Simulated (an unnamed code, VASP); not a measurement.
**ZrC in VASP and in the unnamed code**

```
CELL_PARAMETERS angstrom
0.00000 2.35587 2.35587
2.35587 0.00000 2.35587
2.35587 2.35587 0.00000
ATOMIC_POSITIONS crystal
Zr 0.50000 0.50000 0.50000
C 0.00000 0.00000 0.00000
```

Alike in both runs: functional r2SCAN; k mesh 16 × 16 × 16; occupations gaussian, width 0.1 eV; no spin polarisation.

The unnamed code relaxed the structure, and its values are those at the end. VASP's run is a single point on that final structure, the one shown.

```csv
,VASP,unnamed code
version,VASP 6.6.1,unnamed code
potentials or method,"VASP PAW PBE potentials, release 64 (Zr_sv, C)","scalar-relativistic, plane waves, PAW"
plane-wave cutoff (eV),520,500
valence electrons in the cell,16,16
```

```csv
,VASP,unnamed code,unnamed code less VASP
gap on the k mesh at the Fermi level (eV),none,none,-
pressure (GPa),0.2,0.0,-0.23
```

VASP's potentials were made for PBE, not for r2SCAN. A gap of «none» marks a metal or a gap that the smearing closes.

Cost of the runs:

- unnamed code: 21 s of wall time on 1 thread of an Arm Neoverse V2, started by `dft run input.yaml --threads 1 --pin off --max-ram 2560MiB --backend cpu --events-out ev --progress --plain --runs-dir out`.

Each run was timed once on a host shared with other jobs, which can slow it. The unnamed code's time covers its whole relaxation, of 4 steps. The unnamed code was a development build.
